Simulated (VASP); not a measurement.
# Nd (Im-3m) in VASP: a series of runs, part 2 of 2

VASP 6.6.1. The steps go on from the part before.

### Step 4. Single point, PBEsol, collinear spin, ferromagnetic start

This run uses another cell than the first one, of 27.42 Å³/atom.

Input file INCAR:

```
SYSTEM = Nd
PREC = Accurate
ENCUT = 600
EDIFF = 1E-6
ISMEAR = -1
SIGMA = 0.1
LREAL = .FALSE.
LASPH = .TRUE.
NELM = 200
ALGO = Normal
ISIF = 2
LWAVE = .FALSE.
LCHARG = .FALSE.
ISPIN = 2
MAGMOM = 3.9
LORBIT = 11
LMAXMIX = 6
GGA = PS
NBANDS = 17
GGA_COMPAT = .FALSE.
```

Input file KPOINTS:

```
Automatic mesh
0
G
  7 7 7
  0 0 0
```

Input file POSCAR:

```
Nd
1.0
   -1.8996578879      1.8996578879      1.8996578879
    1.8996578879     -1.8996578879      1.8996578879
    1.8996578879      1.8996578879     -1.8996578879
Nd
1
Direct
   -0.0154844321     -0.0060160276     -0.0020145611
```

Run with:

```console
cat potpaw_PBE.64/Nd/POTCAR > POTCAR
mpirun -np 1 vasp_std > vasp.out
```

It took 46 s on 1 thread of Intel Xeon 8481C, shared host; peak memory 0.19 GiB.

It converged, with:

```yaml
Free_energy: -6.8404 eV
Pressure: 0.1 GPa
Net_moment: 4.12 μB per cell
Site_moments: Nd +3.37 μB
Valence_electrons_inside_the_program's_atomic_spheres: Nd 11.27
```

Levels at points of the mesh, in eV from the Fermi level:
Spin up:
```csv
k point,band 7,band 8,band 9,band 10,band 11,band 12
"(0.00, 0.00, 0.00)",-0.26,-0.26,0.16,0.16,0.16,0.22
```
Spin down:
```
           k point  band 3  band 4  band 5  band 6  band 7  band 8
(0.00, 0.00, 0.00)  -16.02  -16.02   -2.88    1.68    1.68    1.68
```

Caveat: the magnetic or orbital state may not be the lowest; the PAW data sets were made with another functional, which shifts forces and pressure a little; spin-orbit coupling is left out, which moves the levels of the heavy elements; semilocal functionals describe open f shells poorly, which spoils levels, moments and volumes. The state reached can hang on the start; a lower one may exist.

### Step 5. Single point, PBEsol, collinear spin, ferromagnetic start

This run uses another cell than the first one, of 26.73 Å³/atom.

Input file INCAR:

```
  PREC = Accurate
  ENCUT = 600
  EDIFF = 1E-6
  ISMEAR = -1
  SIGMA = 0.1
  LREAL = F
  LASPH = T
  NELM = 200
  ALGO = Normal
  ISIF = 2
  LWAVE = F
  LCHARG = T
  ISPIN = 2
  MAGMOM = 3.9
  LORBIT = 11
  LMAXMIX = 6
  GGA = PS
  LELF = T
  LVHAR = T
  NBANDS = 17
  GGA_COMPAT = F
```

Input file KPOINTS:

```
Automatic mesh
0
Gamma
  7 7 7
```

Input file POSCAR:

```
Nd
1.0
   -1.8836035024      1.8836035024      1.8836035024
    1.8836035024     -1.8836035024      1.8836035024
    1.8836035024      1.8836035024     -1.8836035024
Nd
1
Direct
   -0.0154844321     -0.0060160276     -0.0020145611
```

Potentials or basis: VASP PAW PBE potentials, release 64 (Nd).

Run with:

```console
cat potpaw_PBE.64/Nd/POTCAR > POTCAR
mpirun -np 1 vasp_std > vasp.out
```

OUTCAR:

```text
PREC = Accurate
   ENCUT = 600
   EDIFF = 1E-6
   ISMEAR = -1
   LREAL = F
   LASPH = T
   NELM = 200
   ISIF = 2
   ISPIN = 2
   LORBIT = 11
   GGA = PS

 ion  position               nearest neighbor table
   1  0.985  0.994  0.998-

  LATTYP: Found a body centered cubic cell.
 ALAT       =     3.7672070048

  Lattice vectors:

 A1 = (  -1.8836035024,   1.8836035024,   1.8836035024)
 A2 = (   1.8836035024,  -1.8836035024,   1.8836035024)
 A3 = (   1.8836035024,   1.8836035024,  -1.8836035024)

Analysis of symmetry for initial positions (statically):
=====================================================================
 Subroutine PRICEL returns:
 Original cell was already a primitive cell.

 Routine SETGRP: Setting up the symmetry group for a
 body centered cubic supercell.

 Subroutine GETGRP returns: Found 48 space group operations
 (whereof  1 operations were pure point group operations)
 out of a pool of 48 trial point group operations.

The static configuration has the point symmetry C_1 .
 The point group associated with its full space group is O_h .

Analysis of symmetry for dynamics (positions and initial velocities):
=====================================================================
 Subroutine PRICEL returns:
 Original cell was already a primitive cell.

 Routine SETGRP: Setting up the symmetry group for a
 body centered cubic supercell.

 Subroutine GETGRP returns: Found 48 space group operations
 (whereof  1 operations were pure point group operations)
 out of a pool of 48 trial point group operations.

The dynamic configuration has the point symmetry C_1 .
 The point group associated with its full space group is O_h .

Analysis of structural, dynamic, and magnetic symmetry:
=====================================================================
 Subroutine PRICEL returns:
 Original cell was already a primitive cell.

 Routine SETGRP: Setting up the symmetry group for a
 body centered cubic supercell.

[... 137 lines left out ...]

 Free energy of the ion-electron system (eV)
  ---------------------------------------------------
  ext. energy  EPLUGINS =         0.00000000
  ---------------------------------------------------
  free energy    TOTEN  =        -6.83790850 eV

  energy without entropy =       -6.61095823  energy(sigma->0) =       -6.72443336

 E-fermi :   6.1845     XC(G=0): -11.1943

 val. band max:        6.1759642856   @ k =   0.1429   0.0000   0.0000
 cond. band min:       6.1870539384   @ k =   0.1429   0.1429   0.0000
 fundamental gap:      0.0110896528
 Fermi energy:         6.1845116266

 spin component 1

 k-point     1 :       0.0000    0.0000    0.0000
  band No.  band energies     occupation
      1     -31.2021      1.00000
      2     -11.1666      1.00000
      3     -11.1666      1.00000
      4     -11.1666      1.00000
      5       2.2670      1.00000
      6       5.9018      0.94411
[... 376 lines left out ...]
      3     -12.6281      1.00000
      4     -12.6281      1.00000
      5       3.5739      1.00000
      6       3.8331      1.00000
[... 9 lines left out ...]
     16      13.6883      0.00000
     17      14.8152      0.00000
 Fermi energy:         6.1845116266

 spin component 2

 k-point     1 :       0.0000    0.0000    0.0000
  band No.  band energies     occupation
      1     -29.5448      1.00000
      2      -9.7647      1.00000
      3      -9.7647      1.00000
      4      -9.7647      1.00000
      5       3.3507      1.00000
      6       7.8301      0.00000
[... 377 lines left out ...]
      4     -11.2736      1.00000
      5       4.4486      1.00000
      6       4.7212      1.00000
[... 9 lines left out ...]
     16      14.8597      0.00000
     17      16.1062      0.00000

------------------------ aborting loop because EDIFF is reached ----------------------------------------

  FORCE on cell =-STRESS in cart. coord.  units (eV):
  Direction    XX          YY          ZZ          XY          YZ          ZX
  --------------------------------------------------------------------------------------
  -------------------------------------------------------------------------------------
  Total        0.1087523      0.1087523      0.1087523      0.0000000      0.0000000      0.0000000
  in kB        6.5180953      6.5180953      6.5180953      0.0000000      0.0000000      0.0000000
  external PRESSURE =       6.5180953 kB  Pullay stress =       0.0000000 kB

 VOLUME and BASIS-vectors are now :
 -----------------------------------------------------------------------------
  energy-cutoff  :      600.00
  volume of cell :       26.73
      direct lattice vectors                 reciprocal lattice vectors
    -1.883603502  1.883603502  1.883603502     0.000000000  0.265448646  0.265448646
     1.883603502 -1.883603502  1.883603502     0.265448646  0.000000000  0.265448646
     1.883603502  1.883603502 -1.883603502     0.265448646  0.265448646  0.000000000

 POSITION                                       TOTAL-FORCE (eV/Angst)
 -----------------------------------------------------------------------------------
      1.89764      1.86197      1.84690        -0.000000      0.000000     -0.000000
 -----------------------------------------------------------------------------------
    total drift:                               -0.000008      0.000003     -0.000000

  FREE ENERGIE OF THE ION-ELECTRON SYSTEM (eV)
  ---------------------------------------------------
  free  energy   TOTEN  =        -6.8379084951 eV

  energy  without entropy=       -6.6109582345  energy(sigma->0) =       -6.72443336

 total charge

# of ion       s       p       d       f       tot
--------------------------------------------------
    1        2.020   5.284   0.745   3.232  11.281

 magnetization (x)

# of ion       s       p       d       f       tot
--------------------------------------------------
    1        0.005  -0.077   0.267   3.164   3.358
```

OSZICAR:

```text
N       E                     dE             d eps       ncg     rms          rms(c)
DAV:   1     0.903766215764E+02    0.90377E+02   -0.58080E+03  1656   0.249E+03
DAV:   2     0.237719702665E+00   -0.90139E+02   -0.79260E+02  1995   0.269E+02
[... 11 lines left out ...]
DAV:  14    -0.683797302474E+01   -0.42472E-03   -0.12872E-03  2190   0.545E-01    0.322E-01
DAV:  15    -0.683789614760E+01    0.76877E-04   -0.16993E-04  2196   0.218E-01    0.101E-01
DAV:  16    -0.683790198748E+01   -0.58399E-05   -0.54486E-05  2055   0.107E-01    0.472E-02
DAV:  17    -0.683790670764E+01   -0.47202E-05   -0.26220E-06  1422   0.233E-02    0.213E-02
DAV:  18    -0.683790834148E+01   -0.16338E-05   -0.22669E-06  1078   0.300E-02    0.802E-03
DAV:  19    -0.683790849508E+01   -0.15360E-06   -0.48402E-07   747   0.161E-02
   1 F= -.68379085E+01 E0= -.67244334E+01  d E =-.226950E+00  mag=     4.0952
```

It took 39 s on 1 thread of Intel Xeon 8481C, shared host; peak memory 0.19 GiB.

What came out:

- Free energy: -6.8379 eV
- Pressure: 0.7 GPa
- Net moment: 4.10 μB per cell
- Site moments: Nd +3.36 μB
- Valence electrons inside the program's atomic spheres: Nd 11.28

Caveat: the magnetic or orbital state may not be the lowest; the PAW data sets were made with another functional, which shifts forces and pressure a little; spin-orbit coupling is left out, which moves the levels of the heavy elements; semilocal functionals describe open f shells poorly, which spoils levels, moments and volumes. The state reached can hang on the start; a lower one may exist.

### Step 6. The runs side by side

```tsv
cell	gap on the mesh (eV)	pressure (GPa)	moment (μB)
a = 3.398 Å, angles 109.5°, 1 atom	none	-1.3	4.21
a = 3.255 Å, angles 109.5°, 1 atom	none	0.9	4.09
a = 3.290 Å, angles 109.5°, 1 atom	none	0.1	4.12
a = 3.262 Å, angles 109.5°, 1 atom	none	0.7	4.10
```

Alike in all rows: task single point; level PBEsol; potentials or basis VASP PAW PBE potentials, release 64 (Nd); spin collinear, ferromagnetic start; k mesh 7 × 7 × 7; cutoff (eV) 600; smearing fermi-dirac 0.1 eV.

Caveats: the magnetic or orbital state may not be the lowest; the PAW data sets were made with another functional, which shifts forces and pressure a little; spin-orbit coupling is left out, which moves the levels of the heavy elements; semilocal functionals describe open f shells poorly, which spoils levels, moments and volumes.

Absolute energies hang on the potentials; compare differences alone.

The gap in the log of VASP goes by the Fermi energy; the results here count the filled bands.